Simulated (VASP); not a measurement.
Runs of VASP 6.6.1 on Li2O. The structure is that of space group Fm-3m (No. 225), or close to it. The cells are those of the table. 

| task | level | cell | smearing | gap on the mesh (eV) | pressure (GPa) |
| --- | --- | --- | --- | --- | --- |
| single point | PBEsol+D3(BJ) | a = 3.179 Å, angles 60.0°, 3 atoms | fermi-dirac 0.05 eV | 4.97 | (a) |
| single point | PBE | a = 3.291 Å, angles 60.0°, 3 atoms | gaussian 0.012 eV | 4.94 | -1.7 |
| single point | PBE | a = 3.291 Å, angles 60.0°, 3 atoms | gaussian 0.017 eV | 4.94 | -1.7 |
| single point | PBE | a = 3.291 Å, angles 60.0°, 3 atoms | gaussian 0.014 eV | 4.94 | -1.7 |
| single point | PBE | a = 3.291 Å, angles 60.0°, 3 atoms | gaussian 0.02 eV | 4.94 | -1.7 |
| single point | PBE | a = 3.291 Å, angles 60.0°, 3 atoms | gaussian 0.028 eV | 4.94 | -1.7 |
| single point | PBE | a = 3.291 Å, angles 60.0°, 3 atoms | gaussian 0.019 eV | 4.94 | -1.7 |
| relaxation of cell and atoms | PBEsol+D4 | relaxed from a = 3.291 Å, angles 60.0°, 3 atoms | fermi-dirac 0.05 eV | 4.89 | -0.1 |

Alike in all rows: potentials or basis VASP PAW PBE potentials, release 64 (O, Li_sv); no spin polarisation; k mesh 10 × 10 × 10; cutoff (eV) 750.

Fill in the values left out.

(a) 0.2.

Caveats: the PAW data sets were made with another functional, which shifts forces and pressure a little (some runs).

A k mesh can miss the band edges.

Wall-clock times with 3 atoms in the input: PBEsol+D3(BJ) single point, 19 s; PBEsol+D4 cell relaxation, 32 s; PBE single point (6 runs), 19 to 45 s each. They ran on one MPI rank of various AMD EPYC and Intel Xeon processors. Launch command: `mpirun -np 1 vasp_std > vasp.out`. The times give a sense of scale, and aren't a controlled comparison. The hosts were shared with other jobs.
